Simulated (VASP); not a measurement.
KBr: single point with PBEsol

KBr:

```
K Br
1.0
    -3.15098    0.01174    3.18377
     3.16120    0.00541    3.19399
    -0.00634    6.41814    0.01715
K Br
2 2
Direct
  0.03193 0.02115 0.97022
  0.40886 0.51279 0.52021
  0.01126 0.02950 0.48636
  0.50063 0.65151 0.03831
```

```yaml
Program: VASP 6.6.1
Task: single point
Functional: PBEsol
Potentials_or_basis: VASP PAW PBE potentials, release 64 (K_sv, Br)
Cutoff: 400 eV
k_mesh: 3 × 3 × 3
Occupations: methfessel-paxton, width 0.15 eV
Spin: no spin polarisation
Dipole_correction: no
Further_INCAR_settings: ALGO = Normal; EDIFF = 1e-06; NBANDS = 24
```

| Quantity | Value |
| --- | --- |
| Pressure | 4.0 GPa |
| Largest force | 1.579 eV/Å |
| Band gap on the k mesh | 4.44 eV |

Forces in eV/Å, atoms in the order of the input:
```
K    1.505  0.124  0.313
K   -0.562  0.011  0.930
Br   0.570 -0.060 -0.793
Br  -1.512 -0.074 -0.450
```

Stress tensor (GPa, compression positive):
```
 6.49 -0.79 -0.32
-0.79  1.29 -0.13
-0.32 -0.13  4.35
```

Levels at points of the mesh, in eV from the valence-band top:
| k point | band 12 | band 13 | band 14 | band 15 | band 16 | band 17 | band 18 | band 19 | band 20 | band 21 |
| --- | --- | --- | --- | --- | --- | --- | --- | --- | --- | --- |
| (0.00, 0.00, 0.00) | -0.42 | -0.38 | -0.16 | -0.04 | 0.00 | 4.44 | 6.03 | 7.30 | 7.55 | 7.59 |

Run time: 21 s on 1 thread of Intel(R) Xeon(R) Platinum 8488C (Sapphire Rapids) (shared host), peak memory 0.19 GiB.

Caveat: the k points lie up to 0.47 Å⁻¹ apart; the PAW data sets were made with another functional, which shifts forces and pressure a little.
